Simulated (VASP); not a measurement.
# BeZnSe (P-6m2) in VASP: relaxation of cell and atoms with PBE

Aim: the relaxation of cell and atoms of BeZnSe with PBE.

Program: VASP 6.6.1. These are calculated values, not measurements. Logs are shortened: lines on timing, memory, paths and dates and some standing lists are left out, and cuts for length are marked.

## (1) The cell of the first run

It takes space group P-6m2 (No. 187, hexagonal). The conventional cell has a = 3.592 Å, b = 3.592 Å, c = 3.651 Å, α = 90.00°, β = 90.00°, γ = 120.00°. Within 2.8 Å of Be (site symmetry -6m2) lie 3 Zn at 2.07 Å and 6 Se at 2.76 Å. Zn (site symmetry -6m2) has 3 Be at 2.07 Å and 6 Se at 2.76 Å within 2.8 Å. Within 3.7 Å of Se (site symmetry -6m2) lie 6 Be at 2.76 Å and 6 Zn at 2.76 Å and 8 Se at 3.59 to 3.65 Å.

The cell was generated, and may not be a known phase.

## (2) Relaxation of cell and atoms, PBE

The input, INCAR:

```
SYSTEM = BeZnSe
ALGO = Normal
EDIFF = 1E-7
EDIFFG = -0.08
ENCUT = 600
GGA = PE
GGA_COMPAT = .False.
IBRION = 2
ISIF = 3
ISMEAR = 0
LASPH = .True.
LCHARG = .False.
LREAL = .False.
LWAVE = .False.
NELM = 120
NELMIN = 4
NSW = 36
PREC = Accurate
SIGMA = 0.2
```

The input, KPOINTS:

```
k-points
0
Gamma
  6 6 5
  0 0 0
```

The input, POSCAR:

```
BeZnSe
1.0
    3.5921220300      0.0000000000      0.0000000000
   -1.7960610200      3.1108689400      0.0000000000
    0.0000000000      0.0000000000      3.6514355900
Be Zn Se
1 1 1
Direct
    0.3333333300      0.6666666700      0.0000000000
    0.0000000000      0.0000000000      0.0000000000
    0.6666666700      0.3333333300      0.5000000000
```

Potentials or basis: VASP PAW PBE potentials, release 64 (Be, Zn, Se).

On the command line:

```sh
> cat potpaw_PBE.64/Be/POTCAR potpaw_PBE.64/Zn/POTCAR potpaw_PBE.64/Se/POTCAR > POTCAR
> mpirun -np 1 vasp_std > vasp.out
```

OUTCAR:

```text
SYSTEM = BeZnSe
   EDIFF = 1E-7
   EDIFFG = -0.08
   ENCUT = 600
   GGA = PE
   IBRION = 2
   ISIF = 3
   ISMEAR = 0
   LASPH = .True.
   LREAL = .False.
   NELM = 120
   NELMIN = 4
   NSW = 36
   PREC = Accurate

 ion  position               nearest neighbor table
   1  0.333  0.667  0.000-   2 2.07   2 2.07   2 2.07
   2  0.000  0.000  0.000-   1 2.07   1 2.07   1 2.07   3 2.76   3 2.76   3 2.76   3 2.76   3 2.76
                             3 2.76
   3  0.667  0.333  0.500-   2 2.76   2 2.76   2 2.76   2 2.76   2 2.76   2 2.76

  LATTYP: Found a hexagonal cell.
 ALAT       =     3.5921220300
 C/A-ratio  =     1.0165121228

  Lattice vectors:

 A1 = (   3.5921220300,   0.0000000000,   0.0000000000)
 A2 = (  -1.7960610200,   3.1108689400,   0.0000000000)
 A3 = (   0.0000000000,   0.0000000000,   3.6514355900)

Analysis of symmetry for initial positions (statically):
=====================================================================
 Subroutine PRICEL returns:
 Original cell was already a primitive cell.

 Routine SETGRP: Setting up the symmetry group for a
 hexagonal supercell.

 Subroutine GETGRP returns: Found 12 space group operations
 (whereof 12 operations were pure point group operations)
 out of a pool of 24 trial point group operations.

The static configuration has the point symmetry D_3h.

Analysis of symmetry for dynamics (positions and initial velocities):
=====================================================================
 Subroutine PRICEL returns:
 Original cell was already a primitive cell.

 Routine SETGRP: Setting up the symmetry group for a
 hexagonal supercell.

 Subroutine GETGRP returns: Found 12 space group operations
 (whereof 12 operations were pure point group operations)
 out of a pool of 24 trial point group operations.

The dynamic configuration has the point symmetry D_3h.

 Subroutine INISYM returns: Found 12 space group operations
 (whereof 12 operations are pure point group operations),
 and found     1 'primitive' translations

----------------------------------------------------------------------------------------

                                     Primitive cell

  volume of cell :      40.8034

  direct lattice vectors                    reciprocal lattice vectors
     3.592122030  0.000000000  0.000000000     0.278386979  0.160726797  0.000000000
    -1.796061020  3.110868940  0.000000000     0.000000000  0.321453594  0.000000000
     0.000000000  0.000000000  3.651435590     0.000000000  0.000000000  0.273864888

  length of vectors
     3.592122030  3.592122040  3.651435590     0.321453594  0.321453594  0.273864888

  position of ions in fractional coordinates (direct lattice)
     0.333333330  0.666666670  0.000000000
     0.000000000  0.000000000  0.000000000
     0.666666670  0.333333330  0.500000000

  ion indices of the primitive-cell ions
   primitive index   ion index
                 1           1
                 2           2
                 3           3

----------------------------------------------------------------------------------------

 KPOINTS: k-points

Automatic generation of k-mesh.
 Grid dimensions read from file:
 generate k-points for:    6    6    5

 Generating k-lattice:

  Cartesian coordinates                     Fractional coordinates (reciprocal lattice)
     0.046397830  0.026787800  0.000000000     0.166666667  0.000000000  0.000000000
     0.000000000  0.053575599  0.000000000     0.000000000  0.166666667  0.000000000
     0.000000000  0.000000000  0.054772978     0.000000000  0.000000000  0.200000000

  Length of vectors
     0.053575599  0.053575599  0.054772978

  Shift w.r.t. Gamma in fractional coordinates (k-lattice)
     0.000000000  0.000000000  0.000000000

 Subroutine IBZKPT returns following result:
 ===========================================

 Found     21 irreducible k-points:

 Following reciprocal coordinates:
            Coordinates               Weight
  0.000000  0.000000  0.000000      1.000000
  0.166667  0.000000  0.000000      6.000000
  0.333333 -0.000000  0.000000      6.000000
  0.500000  0.000000  0.000000      3.000000
  0.166667  0.166667  0.000000      6.000000
  0.333333  0.166667  0.000000     12.000000
[... 13 lines left out ...]
  0.333333  0.166667  0.400000     24.000000
  0.333333  0.333333  0.400000      4.000000
   k-points           NKPTS =     21   k-points in BZ     NKDIM =     21   number of bands    NBANDS=     14
   number of dos      NEDOS =    301   number of ions     NIONS =      3
   total plane-waves  NPLWV =  27000
   dimension x,y,z NGX =    30 NGY =   30 NGZ =   30
   dimension x,y,z NGXF=    60 NGYF=   60 NGZF=   60
   ions per type =               1   1   1
   NGX,Y,Z   is equivalent  to a cutoff of  13.88, 13.88, 13.66 a.u.
   NGXF,Y,Z  is equivalent  to a cutoff of  27.77, 27.77, 27.32 a.u.
 SYSTEM =  BeZnSe
   PREC   = accura    normal or accurate (medium, high low for compatibility)
   ISTART =      0    job   : 0-new  1-cont  2-samecut
   ICHARG =      2    charge: 1-file 2-atom 10-const
   ISPIN  =      1    spin polarized calculation?
   LNONCOLLINEAR =      F non collinear calculations
   LSORBIT =      F    spin-orbit coupling
   LASPH  =      T    aspherical Exc in radial PAW
   ENCUT  =  600.0 eV  44.10 Ry    6.64 a.u.   7.17  7.17  7.29*2*pi/ulx,y,z
   NELM   =    120;   NELMIN=  4; NELMDL= -5     # of ELM steps
   EDIFF  = 0.1E-06   stopping-criterion for ELM
   LREAL  =      F    real-space projection
   EDIFFG = -.8E-01   stopping-criterion for IOM
   NSW    =     36    number of steps for IOM
   IBRION =      2    ionic relax: 0-MD 1-quasi-New 2-CG
   NFREE  =      1    steps in history (QN), initial steepest desc. (CG)
   ISIF   =      3    stress and relaxation
   ISYM   =      2    0-nonsym 1-usesym 2-fastsym
   POTIM  = 0.5000    time-step for ionic-motion
   TEBEG  =    0.0;   TEEND  =   0.0 temperature during run
   PSTRESS=    0.0 pullay stress
   NELECT =      20.0000    total number of electrons
   NUPDOWN=      -1.0000    fix difference up-down
   EMIN   =  10.00;   EMAX   =-10.00  energy-range for DOS
   EFERMI =   0.00;   METHOD = LEGACY
   ISMEAR =     0;   SIGMA  =   0.20  broadening in eV -4-tet -1-fermi 0-gaus
   EFERMI_NEDOS =   21; number of points for ismear=-14 and -15
   IALGO  =     38    algorithm
   IMIX   =      4    mixing-type and parameters
     AMIX     =   0.40;   BMIX     =  1.00
     AMIX_MAG =   1.60;   BMIX_MAG =  1.00
  volume/ion in A,a.u.               =      13.60        91.78
  Fermi-wavevector in a.u.,A,eV,Ry     =   1.290781  2.439223 22.668891  1.666116
  Thomas-Fermi vector in A             =   2.422592
   LORBIT       =      0    0 simple, 1 ext, 2 COOP (PROOUT), +10 PAW based schemes
   GGA     = PE    functional components
   LHFCALC =     F    Hartree Fock is set to
   AEXX    =    0.0000 exact exchange contribution
   IVDW    =     0    specifies the selected vdW correction
   LEPSILON=     F    determine dielectric tensor
   LRPA    =     F    only Hartree local field effects (RPA)
 conjugate gradient relaxation of ions
 non-spin polarized calculation
 Gauss-broadening in eV      SIGMA  =   0.20
  energy-cutoff  :      600.00
  volume of cell :       40.80
 maximum number of plane-waves:      1383
 NGX is ok and might be reduce to    30

--------------------------------------- Ionic step        1  -------------------------------------------

 number of electron      20.0000006 magnetization

 Free energy of the ion-electron system (eV)
  ---------------------------------------------------
  ext. energy  EPLUGINS =         0.00000000
  ---------------------------------------------------
  free energy    TOTEN  =        -6.55944002 eV

  energy without entropy =       -6.54111414  energy(sigma->0) =       -6.55027708

 E-fermi :   5.9707     XC(G=0): -11.1737

 val. band max:        5.8920358879   @ k =   0.3333   0.3333   0.0000
 cond. band min:       5.9726096621   @ k =   0.1667   0.1667   0.4000
 fundamental gap:      0.0805737742
 Fermi energy:         5.9707039026

 k-point     1 :       0.0000    0.0000    0.0000
  band No.  band energies     occupation
      1      -9.6529      2.00000
      2      -2.5527      2.00000
      3      -2.5527      2.00000
      4      -2.3258      2.00000
      5      -1.9799      2.00000
      6      -1.9799      2.00000
      7       1.6063      2.00000
      8       2.2809      2.00000
      9       4.2956      2.00000
     10       4.2956      2.00000
     11       7.9850      0.00000
     12       7.9850      0.00000
     13      10.1863      0.00000
     14      12.7104      0.00000

 k-point     2 :       0.1667    0.0000    0.0000
  band No.  band energies     occupation
      1      -9.3794      2.00000
      2      -2.5826      2.00000
      3      -2.4705      2.00000
      4      -2.2772      2.00000
      5      -2.0689      2.00000
      6      -1.9880      2.00000
      7       1.0551      2.00000
      8       2.0663      2.00000
      9       3.4868      2.00000
     10       4.0964      2.00000
[... 495 lines left out ...]
 POSITION                                       TOTAL-FORCE (eV/Angst)
 -----------------------------------------------------------------------------------
     -0.00000      2.26443      3.73419         0.000000     -0.000000      0.000000
     -0.00000      0.00000      0.00000         0.000000     -0.000000      0.000000
      1.96105      1.13221      1.86709        -0.000000      0.000000     -0.000000
 -----------------------------------------------------------------------------------
    total drift:                               -0.000008      0.000004     -0.000000

  FREE ENERGIE OF THE ION-ELECTRON SYSTEM (eV)
  ---------------------------------------------------
  free  energy   TOTEN  =        -7.0904491258 eV

  energy  without entropy=       -7.0663228485  energy(sigma->0) =       -7.07838599

--------------------------------------- Ionic step        6  -------------------------------------------

 number of electron      19.9999985 magnetization

 Free energy of the ion-electron system (eV)
  ---------------------------------------------------
  ext. energy  EPLUGINS =         0.00000000
  ---------------------------------------------------
  free energy    TOTEN  =        -7.09153369 eV

  energy without entropy =       -7.06580253  energy(sigma->0) =       -7.07866811

 E-fermi :   4.0782     XC(G=0): -10.3075

 val. band max:        4.0519425949   @ k =   0.3333   0.3333   0.2000
 cond. band min:       4.0861517645   @ k =   0.5000   0.0000   0.2000
 fundamental gap:      0.0342091696
 Fermi energy:         4.0781698863

 k-point     1 :       0.0000    0.0000    0.0000
  band No.  band energies     occupation
      1     -10.1875      2.00000
      2      -3.5606      2.00000
      3      -3.5606      2.00000
      4      -3.4098      2.00000
      5      -3.1898      2.00000
      6      -3.1898      2.00000
      7       0.2024      2.00000
      8       1.1729      2.00000
      9       2.2518      2.00000
     10       2.2518      2.00000
     11       5.7500      0.00000
     12       5.7500      0.00000
     13       8.6112      0.00000
     14       9.8745      0.00000

 k-point     2 :       0.1667    0.0000    0.0000
  band No.  band energies     occupation
      1     -10.0107      2.00000
      2      -3.5860      2.00000
      3      -3.5099      2.00000
      4      -3.3816      2.00000
      5      -3.2277      2.00000
      6      -3.1937      2.00000
      7      -0.7258      2.00000
      8       1.4795      2.00000
      9       1.6693      2.00000
     10       2.3486      2.00000
[... 347 lines left out ...]
 POSITION                                       TOTAL-FORCE (eV/Angst)
 -----------------------------------------------------------------------------------
     -0.00000      2.26817      0.00000        -0.000000      0.000000     -0.000000
      3.92858     -0.00000      0.00000        -0.000000      0.000000      0.000000
      1.96429      1.13408      1.85293         0.000000     -0.000000     -0.000000
 -----------------------------------------------------------------------------------
    total drift:                               -0.000008      0.000004      0.000000

  FREE ENERGIE OF THE ION-ELECTRON SYSTEM (eV)
  ---------------------------------------------------
  free  energy   TOTEN  =        -7.0915336871 eV

  energy  without entropy=       -7.0658025264  energy(sigma->0) =       -7.07866811

 reached required accuracy - stopping structural energy minimisation
```

Run time: 65 s. Hardware: 1 thread of Intel Xeon 8481C, shared host; peak memory 0.18 GiB.

Results:

| Quantity | Value |
| --- | --- |
| Free energy | -7.0915 eV |
| Relaxed volume | 16.51 Å³/atom |
| Relaxed cell | a = 3.929 Å, b = 3.929 Å, c = 3.706 Å, α = 90.00°, β = 90.00°, γ = 120.00° |
| Space group after relaxing (to 0.1 Å) | P-6m2 (No. 187) |
| Energy gained by relaxing | 177.4 meV/atom |
| Ionic steps | 6 |
| Pressure after relaxing | 0.0 GPa |
| Band gap on the k mesh | zero (bands 10 and 11 overlap by 2.55 eV) |

The path:
| step | energy change (eV) | largest force (eV/Å) | pressure (GPa) | volume (Å³) |
| --- | --- | --- | --- | --- |
| 1 | 0.0000 | 0.0000 | 19.37 | 40.80 |
| 2 | -0.5201 | 0.0000 | -1.93 | 51.24 |
| 3 | -0.5274 | 0.0000 | -0.21 | 49.79 |
| 4 | -0.5275 | 0.0000 | -0.45 | 49.98 |
| 5 | -0.5310 | 0.0000 | -0.22 | 49.75 |
| 6 | -0.5321 | 0.0000 | 0.01 | 49.53 |

Final structure:
```cif
data_structure
_symmetry_space_group_name_H-M 'P 1'
_symmetry_Int_Tables_number 1
_cell_length_a 3.9286
_cell_length_b 3.9286
_cell_length_c 3.7059
_cell_angle_alpha 90.000
_cell_angle_beta 90.000
_cell_angle_gamma 120.000
_cell_volume 49.53
loop_
_atom_site_label
_atom_site_type_symbol
_atom_site_fract_x
_atom_site_fract_y
_atom_site_fract_z
_atom_site_occupancy
Be1 Be 0.33333 0.66667 0.00000 1
Zn1 Zn 0.00000 0.00000 0.00000 1
Se1 Se 0.66667 0.33333 0.50000 1
```

Levels at points of the mesh, in eV from the Fermi level:
```tsv
k point	band 8	band 9	band 10	band 11	band 12	band 13
(0.00, 0.00, 0.00)	-2.91	-1.83	-1.83	1.67	1.67	4.53
(0.50, 0.00, 0.00)	-3.56	-2.02	-1.38	2.25	2.99	3.73
```

Caveat: the volume moved by over 15 % at a fixed basis, so the end points are rough.

The gap in the log of VASP goes by the Fermi energy; the results here count the filled bands.